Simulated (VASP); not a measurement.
# Cu3O2 (R32) in VASP: single point with PBE

Aim: the single point of Cu3O2 with PBE.

Program: VASP 6.6.1. These are calculated values, not measurements. Logs are shortened: lines on timing, memory, paths and dates and some standing lists are left out, and cuts for length are marked.

**1. The cell of the first run**

The structure is trigonal, space group R32 (No. 155). Conventional cell: a = 5.916 Å, b = 5.916 Å, c = 6.600 Å, α = 90.00°, β = 90.00°, γ = 120.00°. Cu (site symmetry 2) has 2 O at 1.83 Å within 2.4 Å. O (site symmetry 3) has 3 Cu at 1.83 Å within 2.4 Å.

**2. Single point, PBE, collinear spin, ferromagnetic start**

File INCAR:

```
SYSTEM = Cu3O2
  PREC = Accurate
  ENCUT = 600
  EDIFF = 1E-6
  ISMEAR = 0
  SIGMA = 0.1
  LREAL = .False.
  LASPH = .True.
  NELM = 200
  ALGO = Normal
  ISIF = 2
  LWAVE = .False.
  LCHARG = .True.
  ISPIN = 2
  MAGMOM = 0.28 0.28 0.28 0.19 0.19
  LORBIT = 11
  LMAXMIX = 4
  GGA = PE
  LELF = .True.
  LVHAR = .True.
  NBANDS = 34
  GGA_COMPAT = .False.
```

File KPOINTS:

```
regular mesh
0
Gamma
  6 6 6
  0 0 0
```

File POSCAR:

```
Cu3O2
1.0
    2.9582488211      1.7079457532      2.1999138095
   -2.9582488211      1.7079457532      2.1999138095
    0.0000000000     -3.4158915064      2.1999138095
Cu O
3 2
Direct
    0.5000000000      0.0010217983      0.9989782017
    0.9989782017      0.5000000000      0.0010217983
    0.0010217983      0.9989782017      0.5000000000
    0.2644065019      0.2644065019      0.2644065019
    0.7355934981      0.7355934981      0.7355934981
```

Potentials or basis: VASP PAW PBE potentials, release 64 (Cu, O).

Command:

```sh
$ cat potpaw_PBE.64/Cu/POTCAR potpaw_PBE.64/O/POTCAR > POTCAR
$ mpirun -np 1 vasp_std > vasp.out
```

OUTCAR:

```text
SYSTEM = Cu3O2
   PREC = Accurate
   ENCUT = 600
   EDIFF = 1E-6
   ISMEAR = 0
   LREAL = .False.
   LASPH = .True.
   NELM = 200
   ISIF = 2
   ISPIN = 2
   LORBIT = 11
   GGA = PE

 ion  position               nearest neighbor table
   1  0.500  0.001  0.999-   5 1.83   4 1.83   3 2.78   2 2.78   3 2.79   2 2.79
   2  0.999  0.500  0.001-   4 1.83   5 1.83   3 2.78   1 2.78   3 2.79   1 2.79
   3  0.001  0.999  0.500-   4 1.83   5 1.83   1 2.78   2 2.78   2 2.79   1 2.79
   4  0.264  0.264  0.264-   2 1.83   1 1.83   3 1.83
   5  0.736  0.736  0.736-   1 1.83   2 1.83   3 1.83

  LATTYP: Found a trigonal (rhomboedric) cell.
 ALAT       =     4.0629958839
 COS(alpha) =    -0.0602459720

  Lattice vectors:

 A1 = (   2.9582488211,   1.7079457532,   2.1999138095)
 A2 = (  -2.9582488211,   1.7079457532,   2.1999138095)
 A3 = (   0.0000000000,  -3.4158915064,   2.1999138095)

Analysis of symmetry for initial positions (statically):
=====================================================================
 Subroutine PRICEL returns:
 Original cell was already a primitive cell.

 Routine SETGRP: Setting up the symmetry group for a
 trigonal (rhombohedral) supercell.

 Subroutine GETGRP returns: Found  6 space group operations
 (whereof  6 operations were pure point group operations)
 out of a pool of 12 trial point group operations.

The static configuration has the point symmetry D_3 .

Analysis of symmetry for dynamics (positions and initial velocities):
=====================================================================
 Subroutine PRICEL returns:
 Original cell was already a primitive cell.

 Routine SETGRP: Setting up the symmetry group for a
 trigonal (rhombohedral) supercell.

 Subroutine GETGRP returns: Found  6 space group operations
 (whereof  6 operations were pure point group operations)
 out of a pool of 12 trial point group operations.

The dynamic configuration has the point symmetry D_3 .

Analysis of structural, dynamic, and magnetic symmetry:
=====================================================================
 Subroutine PRICEL returns:
 Original cell was already a primitive cell.

 Routine SETGRP: Setting up the symmetry group for a
 trigonal (rhombohedral) supercell.

 Subroutine GETGRP returns: Found  6 space group operations
 (whereof  6 operations were pure point group operations)
 out of a pool of 12 trial point group operations.

The overall configuration has the point symmetry D_3 .

 Subroutine INISYM returns: Found  6 space group operations
 (whereof  6 operations are pure point group operations),
 and found     1 'primitive' translations

----------------------------------------------------------------------------------------

                                     Primitive cell

  volume of cell :      66.6908

  direct lattice vectors                    reciprocal lattice vectors
     2.958248821  1.707945753  2.199913809     0.169018913  0.097583115  0.151521088
    -2.958248821  1.707945753  2.199913809    -0.169018913  0.097583115  0.151521088
     0.000000000 -3.415891506  2.199913809     0.000000000 -0.195166230  0.151521088

  length of vectors
     4.062995884  4.062995884  4.062995884     0.247079941  0.247079941  0.247079941

  position of ions in fractional coordinates (direct lattice)
     0.500000000  0.001021798  0.998978202
     0.998978202  0.500000000  0.001021798
     0.001021798  0.998978202  0.500000000
     0.264406502  0.264406502  0.264406502
     0.735593498  0.735593498  0.735593498

  ion indices of the primitive-cell ions
   primitive index   ion index
                 1           1
                 2           2
                 3           3
                 4           4
                 5           5

----------------------------------------------------------------------------------------

 KPOINTS: regular mesh

Automatic generation of k-mesh.
 Grid dimensions read from file:
 generate k-points for:    6    6    6

 Generating k-lattice:

  Cartesian coordinates                     Fractional coordinates (reciprocal lattice)
     0.028169819  0.016263852  0.025253515     0.166666667 -0.000000000  0.000000000
    -0.028169819  0.016263852  0.025253515    -0.000000000  0.166666667  0.000000000
     0.000000000 -0.032527705  0.025253515     0.000000000  0.000000000  0.166666667

  Length of vectors
     0.041179990  0.041179990  0.041179990

  Shift w.r.t. Gamma in fractional coordinates (k-lattice)
     0.000000000  0.000000000  0.000000000

 Subroutine IBZKPT returns following result:
 ===========================================

 Found     32 irreducible k-points:

 Following reciprocal coordinates:
            Coordinates               Weight
  0.000000  0.000000  0.000000      1.000000
  0.166667 -0.000000 -0.000000      6.000000
  0.333333 -0.000000  0.000000      6.000000
  0.500000 -0.000000  0.000000      3.000000
  0.166667  0.166667 -0.000000      6.000000
  0.333333  0.166667  0.000000     12.000000
[... 16 lines left out ...]
  0.500000  0.500000  0.166667      6.000000
 -0.333333  0.500000  0.166667     12.000000
 [... further k-points ...]
   k-points           NKPTS =     32   k-points in BZ     NKDIM =     32   number of bands    NBANDS=     34
   number of dos      NEDOS =    301   number of ions     NIONS =      5
   total plane-waves  NPLWV =  32768
   dimension x,y,z NGX =    32 NGY =   32 NGZ =   32
   dimension x,y,z NGXF=    64 NGYF=   64 NGZF=   64
   ions per type =               3   2
   NGX,Y,Z   is equivalent  to a cutoff of  13.09, 13.09, 13.09 a.u.
   NGXF,Y,Z  is equivalent  to a cutoff of  26.19, 26.19, 26.19 a.u.
 SYSTEM =  Cu3O2
   PREC   = accura    normal or accurate (medium, high low for compatibility)
   ISTART =      0    job   : 0-new  1-cont  2-samecut
   ICHARG =      2    charge: 1-file 2-atom 10-const
   ISPIN  =      2    spin polarized calculation?
   LNONCOLLINEAR =      F non collinear calculations
   LSORBIT =      F    spin-orbit coupling
   LASPH  =      T    aspherical Exc in radial PAW
   ENCUT  =  600.0 eV  44.10 Ry    6.64 a.u.   8.11  8.11  8.11*2*pi/ulx,y,z
   NELM   =    200;   NELMIN=  2; NELMDL= -5     # of ELM steps
   EDIFF  = 0.1E-05   stopping-criterion for ELM
   LREAL  =      F    real-space projection
   EDIFFG = 0.1E-04   stopping-criterion for IOM
   NSW    =      0    number of steps for IOM
[... 5 lines left out ...]
   TEBEG  =    0.0;   TEEND  =   0.0 temperature during run
   PSTRESS=    0.0 pullay stress
   NELECT =      45.0000    total number of electrons
   NUPDOWN=      -1.0000    fix difference up-down
   EMIN   =  10.00;   EMAX   =-10.00  energy-range for DOS
   EFERMI =   0.00;   METHOD = LEGACY
   ISMEAR =     0;   SIGMA  =   0.10  broadening in eV -4-tet -1-fermi 0-gaus
   EFERMI_NEDOS =   21; number of points for ismear=-14 and -15
   IALGO  =     38    algorithm
   IMIX   =      4    mixing-type and parameters
     AMIX     =   0.40;   BMIX     =  1.00
     AMIX_MAG =   1.60;   BMIX_MAG =  1.00
  volume/ion in A,a.u.               =      13.34        90.01
  Fermi-wavevector in a.u.,A,eV,Ry     =   1.435899  2.713455 28.052557  2.061805
  Thomas-Fermi vector in A             =   2.555146
   LORBIT       =     11    0 simple, 1 ext, 2 COOP (PROOUT), +10 PAW based schemes
   GGA     = PE    functional components
   LHFCALC =     F    Hartree Fock is set to
   AEXX    =    0.0000 exact exchange contribution
   IVDW    =     0    specifies the selected vdW correction
   LEPSILON=     F    determine dielectric tensor
   LRPA    =     F    only Hartree local field effects (RPA)
 spin polarized calculation
 Gauss-broadening in eV      SIGMA  =   0.10
  energy-cutoff  :      600.00
  volume of cell :       66.69
 maximum number of plane-waves:      2247
   NGX = 17   NGY = 17   NGZ = 17

 number of electron      44.9999973 magnetization       0.6995229

 Free energy of the ion-electron system (eV)
  ---------------------------------------------------
  ext. energy  EPLUGINS =         0.00000000
  ---------------------------------------------------
  free energy    TOTEN  =       -23.11365601 eV

  energy without entropy =      -23.09896842  energy(sigma->0) =      -23.10631222

 E-fermi :   3.3174     XC(G=0): -10.5643

 val. band max:        3.3151681745   @ k =   0.3333   0.1667   0.0000
 cond. band min:       3.3243362223   @ k =  -0.3333   0.3333   0.1667
 fundamental gap:      0.0091680478
 Fermi energy:         3.3174410888

 spin component 1

 k-point     1 :       0.0000    0.0000    0.0000
  band No.  band energies     occupation
      1     -15.5806      1.00000
      2     -14.7293      1.00000
      3      -3.0162      1.00000
      4      -3.0162      1.00000
      5      -2.0824      1.00000
      6      -0.9684      1.00000
[... 26 lines left out ...]
     33      16.8531      0.00000
     34      17.4823      0.00000
[... 820 lines left out ...]
      4      -2.5115      1.00000
      5      -1.8572      1.00000
      6      -1.3070      1.00000
[... 26 lines left out ...]
     33      17.8949      0.00000
     34      18.7990      0.00000

 [... further k-points ...]

 spin component 2

 k-point     1 :       0.0000    0.0000    0.0000
  band No.  band energies     occupation
      1     -15.4366      1.00000
      2     -14.5736      1.00000
      3      -2.8851      1.00000
      4      -2.8851      1.00000
      5      -1.9419      1.00000
      6      -0.7873      1.00000
[... 26 lines left out ...]
     33      16.8703      0.00000
     34      17.4998      0.00000
[... 820 lines left out ...]
      4      -2.3921      1.00000
      5      -1.7087      1.00000
      6      -1.1893      1.00000
[... 26 lines left out ...]
     33      17.9490      0.00000
     34      18.8291      0.00000

 [... further k-points ...]

------------------------ aborting loop because EDIFF is reached ----------------------------------------

  FORCE on cell =-STRESS in cart. coord.  units (eV):
  Direction    XX          YY          ZZ          XY          YZ          ZX
  --------------------------------------------------------------------------------------
  -------------------------------------------------------------------------------------
  Total        0.4901747      0.4901747      0.0783583      0.0000000      0.0000000      0.0000000
  in kB       11.7759465     11.7759465      1.8824778      0.0000000      0.0000000      0.0000000
  external PRESSURE =       8.4781236 kB  Pullay stress =       0.0000000 kB

 VOLUME and BASIS-vectors are now :
 -----------------------------------------------------------------------------
  energy-cutoff  :      600.00
  volume of cell :       66.69
      direct lattice vectors                 reciprocal lattice vectors
     2.958248821  1.707945753  2.199913809     0.169018913  0.097583115  0.151521088
    -2.958248821  1.707945753  2.199913809    -0.169018913  0.097583115  0.151521088
     0.000000000 -3.415891506  2.199913809     0.000000000 -0.195166230  0.151521088

 POSITION                                       TOTAL-FORCE (eV/Angst)
 -----------------------------------------------------------------------------------
      1.47610     -2.55668      3.29987         0.006339     -0.010980      0.000000
      1.47610      2.55668      3.29987         0.006339      0.010980      0.000000
     -2.95220      0.00000      3.29987        -0.012678      0.000000      0.000000
      0.00000      0.00000      1.74501         0.000000      0.000000      0.066180
      0.00000      0.00000      4.85473         0.000000     -0.000000     -0.066180
 -----------------------------------------------------------------------------------
    total drift:                                0.000000      0.000000      0.000000

  FREE ENERGIE OF THE ION-ELECTRON SYSTEM (eV)
  ---------------------------------------------------
  free  energy   TOTEN  =       -23.1136560133 eV

  energy  without entropy=      -23.0989684221  energy(sigma->0) =      -23.10631222

 total charge

# of ion       s       p       d       tot
------------------------------------------
    1        0.438   0.367   9.164   9.969
    2        0.438   0.367   9.164   9.969
    3        0.438   0.367   9.164   9.969
    4        1.559   3.417   0.000   4.976
    5        1.559   3.417   0.000   4.976
--------------------------------------------------
tot          4.434   7.935  27.491  39.859

 magnetization (x)

# of ion       s       p       d       tot
------------------------------------------
    1        0.013  -0.002   0.160   0.171
    2        0.013  -0.002   0.160   0.171
    3        0.013  -0.002   0.160   0.171
    4        0.001   0.083   0.000   0.084
    5        0.001   0.083   0.000   0.084
--------------------------------------------------
tot          0.043   0.160   0.480   0.682
```

Run time: 2 min. Hardware: 1 thread of Oxide Virtual Turin-like, shared host; peak memory 0.25 GiB.

Results:

```yaml
Free_energy: -23.1137 eV
Pressure: 0.8 GPa
Largest_force: 0.066 eV/Å
Net_moment: 0.70 μB per cell
Site_moments: Cu +0.17; O +0.08 μB
Valence_electrons_inside_the_program's_atomic_spheres: Cu 9.97; O 4.98
```

Forces in eV/Å, atoms in the order of the input:
```
Cu   0.006 -0.011  0.000
Cu   0.006  0.011  0.000
Cu  -0.013  0.000  0.000
O    0.000  0.000  0.066
O    0.000  0.000 -0.066
```

Stress tensor (GPa, compression positive):
```
1.18 0.00 0.00
0.00 1.18 0.00
0.00 0.00 0.19
```

Caveat: a moment this small can come from the mesh or the smearing.
